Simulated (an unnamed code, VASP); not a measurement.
Ta2N: VASP beside the unnamed code

```
Ta N
1.0
     3.07826   -0.05387    0.00000
    -1.58578    2.69279    0.00000
     0.00000    0.00000    4.90835
Ta N
2 1
Direct
  0.66667 0.33333 0.74637
  0.33333 0.66667 0.25363
  0.00000 0.00000 0.00000
```

Change from the starting cell: engineering shear strain xy -0.0350, normal strain along z +0.0175.

Alike in both runs: task single point; functional PBEsol; k mesh 15 × 15 × 8; occupations gaussian, width 0.15 eV; no spin polarisation.

```csv
,VASP,unnamed code
version,VASP 6.6.1,unnamed code
potentials or method,"VASP PAW PBE potentials, release 64 (Ta_pv, N)","scalar-relativistic, plane waves, PAW"
plane-wave cutoff (eV),520,520
valence electrons in the cell,27,31
```

The unnamed code gave:

```
gap on the k mesh at the Fermi level (eV)                     : none
pressure (GPa)                                                : -4.7
traceless stress, the component that is largest in VASP (GPa) : 5.28
rms of the force components (eV/Å)                            : 0.038
```

Question: What did VASP give for the same quantities?

Answer: gap on the k mesh at the Fermi level (eV): none; pressure (GPa): -4.1; traceless stress, the component that is largest in VASP (GPa): 5.30; rms of the force components (eV/Å): 0.059.

VASP's potentials were made for PBE, not for PBEsol, and the unnamed code warns of the same on its side. Atom by atom the forces differ by 0.024 eV/Å (rms over components). A gap of «none» marks a metal or a gap that the smearing closes. With one functional, cell and mesh, what is left measures potentials, basis and numerics. VASP's potentials hold 27 valence electrons a cell and the unnamed code's 31, so a difference there can come from the potentials and not from the codes.

Neither program's run includes spin-orbit coupling.

How long it took:

|  | VASP | unnamed code |
| --- | --- | --- |
| wall time | not given | 13 s |
| run on | 1 core | 2 threads |
| processor | virtual AMD Turin | Intel Xeon 6975P-C (Granite Rapids) |
| launch command | `mpirun -np 1 vasp_std > vasp.out` | `dft run input.yaml --threads 2 --pin off --max-ram 4096MiB --backend cpu --events-out ev --progress --plain --runs-dir out` |

Each run was timed once on a host shared with other jobs, which can slow it. A time includes anything else that the run computed. The unnamed code was a development build.
